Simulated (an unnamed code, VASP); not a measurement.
**Two plane-wave programs on ZrRh2**

```
Zr Rh
1.0
     5.65229    0.00000   -0.02027
     0.00000    4.11055    0.00000
    -2.00000    0.00000    8.43819
Zr Rh
4 8
Cartesian
  0.0000 2.0553 0.0000
  -1.0000 0.0000 4.2191
  0.9025 2.0553 5.8222
  2.7498 2.0553 2.5957
  2.2514 0.0000 7.0259
  4.2282 0.0000 1.4271
  3.6069 2.0553 5.5117
  1.4009 0.0000 1.3920
  -0.5759 0.0000 6.9908
  1.8261 0.0000 4.2090
  2.8261 2.0553 -0.0101
  0.0454 2.0553 2.9062
```

Change from the starting cell: the structure that the rattled cell fell into.

Alike in both runs: functional PBE; k mesh 4 × 4 × 2; occupations gaussian, width 0.1 eV; no spin polarisation.

The unnamed code relaxed the structure, and its values are those at the end. VASP's run is a single point on that final structure, the one shown.

|  | VASP | unnamed code |
| --- | --- | --- |
| version | VASP 6.6.1 | unnamed code |
| potentials or method | VASP PAW PBE potentials, release 64 (Zr_sv, Rh_pv), cutoff 520 eV | scalar-relativistic, plane waves, PAW |
| valence electrons in the cell | 168 | 184 |

The unnamed code gave:

```
gap on the k mesh at the Fermi level (eV) : none
pressure (GPa)                            : -0.2
rms of the force components (eV/Å)        : 0.005
```

Q: What did VASP give for the same quantities?

A: gap on the k mesh at the Fermi level (eV): none; pressure (GPa): -0.1; rms of the force components (eV/Å): 0.008.

A gap of «none» marks a metal or a gap that the smearing closes. VASP's potentials hold 168 valence electrons a cell and the unnamed code's 184, so a difference there can come from the potentials and not from the codes.

The k mesh is coarse, so the values compare programs but aren't converged.

Run times:

|  | unnamed code | VASP |
| --- | --- | --- |
| wall time | 32 s | not given |
| run on | 1 thread | 1 core |
| processor | AMD EPYC 9R45 (Zen 5) | Intel Xeon Platinum 8488C (Sapphire Rapids) |
| launch command | `dft run input.yaml --threads 1 --pin off --max-ram 2560MiB --backend cpu --events-out ev --progress --plain --runs-dir out` | `mpirun -np 1 vasp_std > vasp.out` |

Each run was timed once on a host shared with other jobs, which can slow it. The unnamed code's time covers its whole relaxation, of 4 steps. The unnamed code was a development build. These times show the scale of the cost.
